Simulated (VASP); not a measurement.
# Si15GeC15 (a cell with a defect) in VASP: a series of runs, part 2 of 2

VASP 6.6.1. Earlier steps stand in the parts before.

### Step 4. Single point, PBE

File INCAR:

```
SYSTEM = Si15GeC15
PREC = Accurate
ENCUT = 520
EDIFF = 1E-6
ISMEAR = -1
SIGMA = 0.01
LREAL = Auto
LASPH = .TRUE.
NELM = 120
ALGO = Normal
ISIF = 2
LWAVE = .FALSE.
LCHARG = .TRUE.
GGA = PE
LELF = .TRUE.
LVHAR = .TRUE.
NELECT = 132.0
NBANDS = 88
GGA_COMPAT = .FALSE.
```

File KPOINTS:

```
regular mesh
0
G
  1 1 1
  0 0 0
```

File POSCAR:

```
Si15GeC15
1.0
    6.1879230300      0.0000000600      0.0000000000
   -3.0939615600      5.3588985100      0.0000000000
    0.0000000000      0.0000000000     10.1287833600
Si Ge C
15 1 15
Direct
    0.3317693616      0.1647032999      0.9416611085
   -0.0055224987     -0.0018515313      0.6923668413
    0.0017881997     -0.0006569711      0.1846256176
    0.3317698076      0.6672998993      0.9416614789
    0.1624580937      0.8313460484      0.4359079851
   -0.0055206824      0.4965632393      0.6923657022
    0.0017866953      0.5026776115      0.1846253277
    0.8323352369      0.1662847602      0.9388015760
    0.6801509484      0.3188738805      0.4293432967
    0.5007422605      0.0004853541      0.6910324244
    0.4969094041     -0.0014299744      0.1862096571
    0.8333227684      0.6667789867      0.9408087720
    0.6801523551      0.8615045403      0.4293438199
    0.4955584225      0.4978925054      0.7209274970
    0.5022847433      0.5012565138      0.1851392365
    0.1672021995      0.3337186080      0.4339984926
    0.3302740372      0.1646413820      0.7491894346
    0.1688460162      0.3345403266      0.2383051156
   -0.0008279286     -0.0009358898     -0.0028851897
    0.3302791850      0.6658624445      0.7491935359
    0.1652534900      0.8327452490      0.2483106914
   -0.0065752051      0.5066315076      0.5047125730
   -0.0008311302      0.5003377151     -0.0028839302
    0.8310813359      0.1656596086      0.7488327952
    0.6680618177      0.3328775464      0.2463731284
    0.4954098726     -0.0021810085      0.5004886641
    0.4987580985     -0.0005044811     -0.0013168542
    0.8279583723      0.6640952850      0.7500492413
    0.6680644424      0.8354177827      0.2463720198
   -0.0065774302     -0.0129764590      0.5047129715
    0.5002698446      0.5002517320     -0.0015185959
```

Potentials or basis: VASP PAW PBE potentials, release 64 (Si, Ge_d, C).

Run with:

```
$ cat potpaw_PBE.64/Si/POTCAR potpaw_PBE.64/Ge_d/POTCAR potpaw_PBE.64/C/POTCAR > POTCAR
$ mpirun -np 1 vasp_gam > vasp.out
```

OUTCAR:

```text
SYSTEM = Si15GeC15
   PREC = Accurate
   ENCUT = 520
   EDIFF = 1E-6
   ISMEAR = -1
   LREAL = Auto
   LASPH = .TRUE.
   NELM = 120
   ISIF = 2
   GGA = PE
   NELECT = 132.0

 ion  position               nearest neighbor table
   1  0.332  0.165  0.942-  19 1.87  27 1.87  31 1.89  17 1.95  14 2.86   3 3.03  11 3.05  15 3.06
                             4 3.08  12 3.08   8 3.09   8 3.10  10 3.10  12 3.11   2 3.11   4 3.11
   2  0.994  0.998  0.692-  24 1.86  28 1.88  17 1.89  30 1.90   8 3.06  10 3.06  12 3.08   6 3.08
                             6 3.10  14 3.10   1 3.11  14 3.11  10 3.13
   3  0.002  0.999  0.185-  18 1.88  21 1.88  29 1.89  19 1.90  13 3.02   1 3.03  12 3.05  11 3.07
                             7 3.07   8 3.07  15 3.09   5 3.10  15 3.10   7 3.11  11 3.12
   4  0.332  0.667  0.942-  23 1.87  27 1.87  31 1.89  20 1.95  14 2.86   7 3.03  11 3.05  15 3.06
                             1 3.08  12 3.08   8 3.09   8 3.10  10 3.10  12 3.11   6 3.11   1 3.11
   5  0.162  0.831  0.436-  30 1.87  22 1.87  21 1.90  26 1.90  13 3.08   9 3.08   3 3.10   7 3.10
                            11 3.10   9 3.12  13 3.12
   6  0.994  0.497  0.692-  24 1.86  28 1.88  20 1.89  22 1.90   8 3.06  10 3.06  12 3.08   2 3.08
                             2 3.10  14 3.10   4 3.11  14 3.11  10 3.13
   7  0.002  0.503  0.185-  18 1.88  21 1.88  25 1.89  23 1.90   9 3.02   4 3.03  12 3.05  11 3.07
                             3 3.07   8 3.07  15 3.09   5 3.10  15 3.10   3 3.11  11 3.12
   8  0.832  0.166  0.939-  23 1.89  19 1.89  27 1.89  24 1.92   2 3.06   6 3.06   7 3.07   3 3.07
                            10 3.08  11 3.08   1 3.09   4 3.09  12 3.09  12 3.09   1 3.10   4 3.10
   9  0.680  0.319  0.429-  22 1.85  25 1.86  26 1.87  13 2.83  16 2.97  11 3.01   7 3.02   5 3.08
                             5 3.12  15 3.14
  10  0.501  0.000  0.691-  24 1.86  17 1.89  20 1.89  26 1.93   2 3.06   6 3.06   8 3.08   4 3.10
                             1 3.10  14 3.11  14 3.11   6 3.13   2 3.13
  11  0.497  0.999  0.186-  21 1.89  29 1.89  25 1.89  27 1.90   9 3.01  13 3.01   4 3.05   1 3.05
                             7 3.07   3 3.07   8 3.08  15 3.09  15 3.09   5 3.10   3 3.12   7 3.12
  12  0.833  0.667  0.941-  19 1.87  23 1.87  31 1.88  28 1.93  14 2.87  15 3.04   3 3.05   7 3.05
                             2 3.08   6 3.08   1 3.08   4 3.08   8 3.09   8 3.09   4 3.11   1 3.11
  13  0.680  0.862  0.429-  30 1.85  29 1.86  26 1.87   9 2.83  16 2.97  11 3.01   3 3.02   5 3.08
                             5 3.12  15 3.14
  14  0.496  0.498  0.721-  28 1.81  20 1.81  17 1.81   1 2.86   4 2.86  12 2.87   6 3.10   2 3.10
[... 226 lines left out ...]
   NGX = 23   NGY = 23   NGZ = 37

 number of electron     131.9999999 magnetization

 Free energy of the ion-electron system (eV)
  ---------------------------------------------------
  ext. energy  EPLUGINS =         0.00000000
  ---------------------------------------------------
  free energy    TOTEN  =      -229.08281031 eV

  energy without entropy =     -229.08281031  energy(sigma->0) =     -229.08281031

 E-fermi :   8.1763     XC(G=0): -11.1015

 val. band max:        7.8554258137   @ k =   0.0000   0.0000   0.0000
 cond. band min:      10.1460286079   @ k =   0.0000   0.0000   0.0000
 fundamental gap:      2.2906027943
 Fermi energy:         8.1762643098

 k-point     1 :       0.0000    0.0000    0.0000
  band No.  band energies     occupation
      1     -16.5002      2.00000
      2     -16.4846      2.00000
      3     -16.4619      2.00000
      4     -16.3816      2.00000
      5     -16.3635      2.00000
      6      -7.3834      2.00000
[... 70 lines left out ...]
     77      12.0519      0.00000
     78      12.1126      0.00000
 [bands above 78 left out]

------------------------ aborting loop because EDIFF is reached ----------------------------------------

  FORCE on cell =-STRESS in cart. coord.  units (eV):
  Direction    XX          YY          ZZ          XY          YZ          ZX
  --------------------------------------------------------------------------------------
  -------------------------------------------------------------------------------------
  Total       -7.0180555     -4.6107704    -27.3885356     -2.0803573     -0.8211572     -1.4206329
  in kB      -33.4772412    -21.9941081   -130.6476717     -9.9236352     -3.9170503     -6.7766447
  external PRESSURE =     -62.0396737 kB  Pullay stress =       0.0000000 kB

 VOLUME and BASIS-vectors are now :
 -----------------------------------------------------------------------------
  energy-cutoff  :      520.00
  volume of cell :      335.88
      direct lattice vectors                 reciprocal lattice vectors
     6.187923030  0.000000060  0.000000000     0.161605112  0.093302757  0.000000000
    -3.093961560  5.358898510  0.000000000    -0.000000002  0.186605511  0.000000000
     0.000000000  0.000000000 10.128783360     0.000000000  0.000000000  0.098728541

 POSITION                                       TOTAL-FORCE (eV/Angst)
 -----------------------------------------------------------------------------------
      1.54338      0.88263      9.53788        -0.001303      0.004638      0.005748
      3.06552      5.34898      7.01283         0.002844     -0.003187      0.002654
     -3.08086      5.35538      1.87003        -0.002021     -0.000209      0.004026
     -0.01163      3.57599      9.53789         0.003155     -0.003949      0.005395
     -1.56687      4.45510      4.41522         0.000531      0.000036      0.008133
      4.61741      2.66103      7.01282        -0.001140      0.004631      0.002497
[... 23 lines left out ...]
      3.09341      5.28936      5.11213         0.006517      0.022640     -0.006068
      1.54787      2.68080     10.11340        -0.003436     -0.005974     -0.002485
 -----------------------------------------------------------------------------------
    total drift:                                0.028855      0.014176      0.059709

  FREE ENERGIE OF THE ION-ELECTRON SYSTEM (eV)
  ---------------------------------------------------
  free  energy   TOTEN  =      -229.0828103087 eV

  energy  without entropy=     -229.0828103087  energy(sigma->0) =     -229.08281031
```

stdout:

```text
POSCAR found type information on POSCAR SiGeC
 POSCAR found :  3 types and      31 ions
 scaLAPACK will be used
 LDA part: xc-table for (Slater+PW92), standard interpolation
 POSCAR, INCAR and KPOINTS ok, starting setup
 FFT: planning ... GRIDC
 FFT: planning ... GRID_SOFT
 FFT: planning ... GRID
 WAVECAR not read
 entering main loop
 the old and the new charge density differ
 old charge density:   134.00000 new  132.00000
    0.357E+01
```

Wall time 59 s (1 thread of Intel Xeon 8481C, shared host); peak memory 0.4 GiB.

Results:

- Free energy: -229.0828 eV
- Largest force: 0.025 eV/Å

Forces on the atoms (eV/Å):
```
Si  -0.001  0.005  0.006
Si   0.003 -0.003  0.003
Si  -0.002  0.000  0.004
Si   0.003 -0.004  0.005
Si   0.001  0.000  0.008
Si  -0.001  0.005  0.002
Si  -0.001 -0.002  0.004
Si   0.002  0.001  0.003
Si   0.008 -0.009 -0.001
Si  -0.001  0.000  0.002
Si   0.001  0.001  0.002
Si  -0.006 -0.003  0.005
Si  -0.003  0.011 -0.001
Si   0.003  0.002  0.009
Si   0.000  0.000  0.000
Ge  -0.017 -0.010 -0.008
C    0.003  0.000 -0.007
C   -0.013 -0.007  0.021
C   -0.001  0.000 -0.003
C    0.000  0.002 -0.009
C    0.005  0.003  0.001
C    0.024 -0.006 -0.008
C   -0.001  0.001 -0.003
C    0.008  0.004 -0.004
C   -0.012  0.003 -0.008
C   -0.008 -0.003  0.001
C    0.006  0.003 -0.001
C    0.003  0.002 -0.007
C   -0.004 -0.013 -0.009
C    0.007  0.023 -0.006
C   -0.003 -0.006 -0.002
```

Caveat: the k points lie up to 1.17 Å⁻¹ apart, too coarse for converged energies, forces and pressures; the cell carries a net charge on a neutralising background, which shifts energy and pressure; the cell is charged against a uniform background, so pressure and absolute levels hang on convention.

### Step 5. Single point, PBE

File INCAR:

```
PREC = Accurate
ENCUT = 520
EDIFF = 1E-6
ISMEAR = -1
SIGMA = 0.01
LREAL = Auto
LASPH = T
NELM = 120
ALGO = Normal
ISIF = 2
LWAVE = F
LCHARG = F
GGA = PE
NBANDS = 88
GGA_COMPAT = F
```

File KPOINTS:

```
Automatic mesh
0
Gamma
  1 1 1
```

File POSCAR:

```
Si15GeC15
1.0
    6.1879230300      0.0000000560      0.0000000000
   -3.0939615635      5.3588985120      0.0000000000
    0.0000000000      0.0000000000     10.1287833600
Si Ge C
15 1 15
Direct
    0.3347868334      0.1699176163      0.9401582034
    0.0055656842      0.0102288154      0.6971067827
   -0.0012691761     -0.0033935206      0.1889141065
    0.3355378019      0.6701956149      0.9391893418
    0.2125592068      0.7922484150      0.4236785832
    0.0014047598      0.5073139117      0.6917674221
    0.0000648839      0.4980347485      0.1872759327
    0.8360214910      0.1699214542      0.9401575839
    0.6715271953      0.3421220569      0.4410047970
    0.5054806620      0.0100535827      0.6912039520
    0.5013543089      0.0018450113      0.1858697275
    0.8353170086      0.6697387523      0.9398124899
    0.5805973499      0.7922201756      0.4236910770
    0.5068206620      0.5073020351      0.6917632786
    0.4988300756      0.4980410123      0.1872961752
    0.1630323017      0.3250895463      0.4417808460
    0.3375208815      0.1743717010      0.7515642459
    0.1642988886      0.3277501780      0.2421847117
    0.0010115688      0.0011354129      0.0006265602
    0.3371934783      0.6734724451      0.7481491455
    0.1677436792      0.8313025950      0.2452085365
   -0.0104903810      0.5010504467      0.5063865251
    0.0030813337      0.5029093937     -0.0013139245
    0.8377519303      0.1743655220      0.7515640014
    0.6681915104      0.3355191446      0.2496095809
    0.5113639023      0.0217657581      0.5057810180
    0.5018655164      0.0028495075     -0.0016777084
    0.8389800158      0.6770538084      0.7511156095
    0.6644246888      0.8313082377      0.2452197952
    0.5124572447      0.5010084704      0.5063931537
    0.5007125736      0.5029141369     -0.0013037778
```

Run with:

```
$ cat potpaw_PBE.64/Si/POTCAR potpaw_PBE.64/Ge_d/POTCAR potpaw_PBE.64/C/POTCAR > POTCAR
$ mpirun -np 1 vasp_gam > vasp.out
```

Wall time 1.9 min (1 thread of Intel Xeon (Emerald Rapids), shared host); peak memory 0.4 GiB.

The run converged. Its results:

- Free energy: -209.6286 eV
- Pressure: 7.2 GPa
- Largest force: 0.025 eV/Å
- Band gap on the k mesh: 0.68 eV

Forces on the atoms (eV/Å):
```
Si  -0.006  0.000  0.004
Si   0.000 -0.003  0.007
Si   0.001  0.000 -0.010
Si   0.001 -0.003  0.008
Si   0.024  0.002  0.005
Si  -0.003  0.003  0.006
Si   0.000  0.004 -0.006
Si   0.007 -0.001  0.004
Si   0.002 -0.003  0.003
Si   0.000  0.002  0.001
Si   0.000 -0.004  0.001
Si  -0.001  0.003  0.006
Si  -0.023  0.004  0.003
Si   0.004  0.005  0.008
Si   0.001  0.005 -0.010
Ge  -0.004  0.023  0.008
C    0.014 -0.004 -0.009
C   -0.001 -0.001 -0.006
C   -0.004 -0.003  0.003
C   -0.002 -0.007  0.002
C   -0.001  0.008  0.011
C    0.003 -0.003 -0.011
C   -0.006 -0.004 -0.003
C   -0.012 -0.003 -0.010
C   -0.002 -0.006  0.003
C    0.000  0.001 -0.007
C    0.001 -0.003  0.002
C    0.001 -0.015 -0.009
C    0.006  0.009  0.012
C   -0.004 -0.002 -0.013
C    0.002 -0.005 -0.003
```

Stress tensor (GPa, compression positive):
```
13.94  0.00  0.00
 0.00  9.99  1.96
 0.00  1.96 -2.32
```

Levels at points of the mesh, in eV from the valence-band top:
| k point | band 64 | band 65 | band 66 | band 67 | band 68 | band 69 | band 70 | band 71 |
| --- | --- | --- | --- | --- | --- | --- | --- | --- |
| (0.00, 0.00, 0.00) | -1.75 | -1.49 | -1.48 | 0.00 | 0.68 | 0.73 | 1.11 | 1.24 |

Caveat: the k points lie up to 1.17 Å⁻¹ apart, too coarse for converged energies, forces and pressures.

### Step 6. Single point, PBE

File INCAR:

```
PREC = Accurate ; ENCUT = 520
EDIFF = 1E-6 ; ISMEAR = -1
SIGMA = 0.01 ; LREAL = Auto
LASPH = T ; NELM = 120
ALGO = Normal ; ISIF = 2
LWAVE = F ; LCHARG = F
GGA = PE ; NBANDS = 88
GGA_COMPAT = F
```

KPOINTS is that of step 5.

File POSCAR:

```
Si15GeC15
1.0
    6.1879230300      0.0000000600      0.0000000000
   -3.0939615600      5.3588985100      0.0000000000
    0.0000000000      0.0000000000     10.1287833600
Si Ge C
15 1 15
Direct
    0.3285067960      0.1656812448      0.9399677787
   -0.0089633875     -0.0064172016      0.6915548503
    0.0003964613      0.0016570803      0.1870950834
    0.3285058440      0.6644059238      0.9399634907
    0.1562641629      0.8289142168      0.4408172002
   -0.0089672444      0.4990195721      0.6915587734
    0.0003858163      0.5003249771      0.1870872183
    0.8282227374      0.1649071310      0.9390124483
    0.7061900759      0.2877831830      0.4235072068
    0.4883277548     -0.0050437432      0.6909711788
    0.4965713476     -0.0009161705      0.1856795356
    0.8286663371      0.6651257992      0.9396379770
    0.7061684053      0.9199668753      0.4235148258
    0.4881101246      0.4948477423      0.6969109735
    0.5018602696      0.5017158928      0.1887337211
    0.1736440455      0.3375586845      0.4417051078
    0.3239717936      0.1628584962      0.7513712488
    0.1707712389      0.3361885948      0.2420424890
   -0.0044503824     -0.0002661851     -0.0014986176
    0.3239746792      0.6626961821      0.7513679337
    0.1628380930      0.8322075733      0.2493896798
   -0.0025946203      0.5108850260      0.5061943369
   -0.0044489735      0.4974016553     -0.0015052387
    0.8249095998      0.1632405796      0.7479838196
    0.6671142871      0.3326350068      0.2450274458
    0.4765923457     -0.0109043448      0.5055926323
    0.4955029817     -0.0014606174     -0.0018442053
    0.8212757161      0.6614309648      0.7509050886
    0.6671088870      0.8360510100      0.2450298974
   -0.0026095957     -0.0119503932      0.5061988842
    0.4973016903      0.4994424994      0.0004377794
```

Potentials or basis: VASP PAW PBE potentials, release 64 (Si, Ge_d, C).

Run with:

```
$ cat potpaw_PBE.64/Si/POTCAR potpaw_PBE.64/Ge_d/POTCAR potpaw_PBE.64/C/POTCAR > POTCAR
$ mpirun -np 1 vasp_gam > vasp.out
```

Wall time 92 s (1 thread of Intel Xeon (Emerald Rapids), shared host); peak memory 0.4 GiB.

It converged, with:

```
Free energy            : -209.6280 eV
Pressure               : 7.2 GPa
Largest force          : 0.023 eV/Å
Band gap on the k mesh : 0.68 eV
```

Forces on the atoms (eV/Å):
```
Si  -0.001  0.002  0.005
Si   0.001 -0.003  0.013
Si   0.001 -0.006 -0.003
Si   0.002 -0.001  0.004
Si  -0.005 -0.005 -0.001
Si  -0.003  0.002  0.009
Si  -0.003  0.003 -0.003
Si   0.002 -0.001  0.005
Si   0.009 -0.007 -0.006
Si  -0.004 -0.001  0.012
Si  -0.002 -0.004  0.001
Si  -0.002 -0.001  0.002
Si  -0.001  0.010 -0.008
Si   0.000  0.001  0.010
Si  -0.002 -0.001 -0.006
Ge  -0.022 -0.006  0.002
C    0.006 -0.004 -0.008
C    0.000 -0.004 -0.010
C    0.003  0.003  0.000
C   -0.003  0.009 -0.008
C    0.005  0.006  0.010
C    0.001  0.002 -0.012
C    0.003 -0.003  0.001
C    0.002  0.002 -0.005
C   -0.002  0.002  0.015
C   -0.007 -0.002 -0.003
C    0.010  0.006 -0.003
C    0.009  0.005 -0.009
C    0.003 -0.008  0.011
C   -0.004  0.001 -0.013
C    0.005  0.001 -0.002
```

Stress tensor (GPa, compression positive):
```
10.98 -1.71 -1.71
-1.71 12.96 -0.98
-1.71 -0.98 -2.34
```

Levels at points of the mesh, in eV from the valence-band top:
| k point | band 65 | band 66 | band 67 | band 68 | band 69 | band 70 |
| --- | --- | --- | --- | --- | --- | --- |
| (0.00, 0.00, 0.00) | -1.49 | -1.48 | 0.00 | 0.68 | 0.73 | 1.11 |

Caveat: the k points lie up to 1.17 Å⁻¹ apart, too coarse for converged energies, forces and pressures.
